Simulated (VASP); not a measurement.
Write the native input for VASP 6.6.1 that does the following.

- Task: single point
- Functional: r2SCAN
- Potentials or basis: VASP PAW PBE potentials, release 64 (Zr_sv, O, Ga_d)
- Cutoff: 520 eV
- k mesh: 9 × 9 × 4
- Occupations: fermi-dirac, width 0.1 eV
- Spin: no spin polarisation
- Dipole correction: no
- Further INCAR settings: ALGO = Normal; EDIFF = 1e-06; NBANDS = 40

Crystal: ZrGaO.

```
Zr O Ga
1.0
     3.59287    0.00000    0.00000
     0.00000    3.59287    0.00000
     0.00000    0.00000    8.09416
Zr O Ga
2 2 2
Direct
  0.00000 0.50000 0.27000
  0.50000 0.00000 0.73000
  0.00000 0.50000 0.62500
  0.50000 0.00000 0.37500
  0.00000 0.00000 0.00000
  0.50000 0.50000 0.00000
```

One way to write it, as run:

POSCAR

```
ZrGaO
1.0
    3.5928690000      0.0000000000      0.0000000000
    0.0000000000      3.5928690000      0.0000000000
    0.0000000000      0.0000000000      8.0941620000
Zr O Ga
2 2 2
Direct
    0.0000000000      0.5000000000      0.2700000000
    0.5000000000      0.0000000000      0.7300000000
    0.0000000000      0.5000000000      0.6250000000
    0.5000000000      0.0000000000      0.3750000000
    0.0000000000      0.0000000000      0.0000000000
    0.5000000000      0.5000000000      0.0000000000
```

INCAR.step1

```
PREC     = Accurate       # precision mode
ENCUT    = 520            # plane-wave cutoff, eV
ISMEAR   = -1             # smearing method
SIGMA    = 0.1            # smearing width, eV
LREAL    = F              # projectors in reciprocal space
LASPH    = T              # aspherical terms in the spheres
NELM     = 100            # most SCF steps
NBANDS   = 40             # bands
GGA      = PE             # functional
ALGO     = Normal         # electronic algorithm
EDIFF    = 1E-4           # SCF threshold, eV
LWAVE    = T              # write WAVECAR
LCHARG   = F              # write CHGCAR
```

INCAR.step2

```
PREC     = Accurate       # precision mode
ENCUT    = 520            # plane-wave cutoff, eV
EDIFF    = 1E-6           # SCF threshold, eV
ISMEAR   = -1             # smearing method
SIGMA    = 0.1            # smearing width, eV
LREAL    = F              # projectors in reciprocal space
LASPH    = T              # aspherical terms in the spheres
NELM     = 100            # most SCF steps
ALGO     = Normal         # electronic algorithm
ISIF     = 2              # what is computed and relaxed
LWAVE    = F              # write WAVECAR
LCHARG   = F              # write CHGCAR
METAGGA  = R2SCAN         # meta-GGA
LMIXTAU  = T            
NBANDS   = 40             # bands
ISTART   = 1
```

KPOINTS

```
regular mesh
0
Gamma
  9 9 4
```

Potentials or basis: VASP PAW PBE potentials, release 64 (Zr_sv, O, Ga_d).

Launch:

```sh
$ cat potpaw_PBE.64/Zr_sv/POTCAR potpaw_PBE.64/O/POTCAR potpaw_PBE.64/Ga_d/POTCAR > POTCAR
$ cp INCAR.step1 INCAR
$ mpirun -np 1 vasp_std > vasp.out
$ cp INCAR.step2 INCAR
$ mpirun -np 1 vasp_std > vasp.out
```

Results of the run:

The pressure is -17.6 GPa and the largest force is 4.746 eV/Å. The band gap on the k mesh is zero (bands 31 and 32 overlap by 1.90 eV).

Caveat: the stress differs along the axes, from -23 to -6 GPa; the PAW data sets were made with another functional, which shifts forces and pressure a little.

It took 11 min on 1 thread of Intel(R) Xeon(R) Platinum 8259CL CPU @ 2.50GHz (Skylake/Cascade Lake), on a shared host, peak memory 0.33 GiB.
